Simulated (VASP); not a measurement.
**BaZrO3: single point with PBEsol**

The system is BaZrO3.

```
Ba Zr O
1.0
     8.36000    0.00000    0.00000
     0.00000    8.36000    0.00000
     0.00000    0.00000    8.36000
Ba Zr O
8 8 24
Cartesian
  0.0000 0.0000 0.0000
  0.0000 8.3600 4.1800
  8.3600 4.1800 0.0000
  8.3600 4.1800 4.1800
  4.1800 0.0000 8.3600
  4.1800 8.3600 4.1800
  4.1800 4.1800 8.3600
  4.1800 4.1800 4.1800
  2.0900 2.0900 2.0900
  2.0900 2.0900 6.2700
  2.0900 6.2700 2.0900
  2.0900 6.2700 6.2700
  6.2700 2.0900 2.0900
  6.2700 2.0900 6.2700
  6.2700 6.2700 2.0900
  6.2700 6.2700 6.2700
  2.0900 2.0900 0.0000
  2.0900 2.0900 4.1800
  2.0900 6.2700 0.0000
  2.0900 6.2700 4.1800
  6.2700 2.0900 0.0000
  6.2700 2.0900 4.1800
  6.2700 6.2700 0.0000
  6.2700 6.2700 4.1800
  0.0000 2.0900 2.0900
  0.0000 2.0900 6.2700
  0.0000 6.2700 2.0900
  0.0000 6.2700 6.2700
  4.1800 2.0900 2.0900
  4.1800 2.0900 6.2700
  4.1800 6.2700 2.0900
  4.1800 6.2700 6.2700
  2.0900 0.0000 2.0900
  2.0900 0.0000 6.2700
  2.0900 4.1800 2.0900
  2.0900 4.1800 6.2700
  6.2700 0.0000 2.0900
  6.2700 0.0000 6.2700
  6.2700 4.1800 2.0900
  6.2700 4.1800 6.2700
```

```
Program             : VASP 6.6.1
Task                : single point
Functional          : PBEsol
Potentials or basis : VASP PAW PBE potentials, release 64 (Ba_sv, Zr_sv, O)
Cutoff              : 600 eV
k mesh              : 1 × 1 × 1, shifted
Occupations         : fermi-dirac, width 0.05 eV
Spin                : no spin polarisation
```

The pressure is 1.1 GPa and the band gap on the k mesh is 3.96 eV.

Levels at points of the mesh, in eV from the valence-band top:
```tsv
k point	band 158	band 159	band 160	band 161	band 162	band 163
(0.25, 0.25, 0.25)	-0.07	-0.07	0.00	3.96	3.96	4.00
```

Run time: 27 min on 1 thread of Oxide Virtual Turin-like Processor (shared host), peak memory 0.86 GiB.

Caveat: the PAW data sets were made with another functional, which shifts forces and pressure a little; spin-orbit coupling is left out, which moves the levels of the heavy elements; a shifted mesh leaves out Γ, where band edges can lie. A k mesh can miss the band edges.
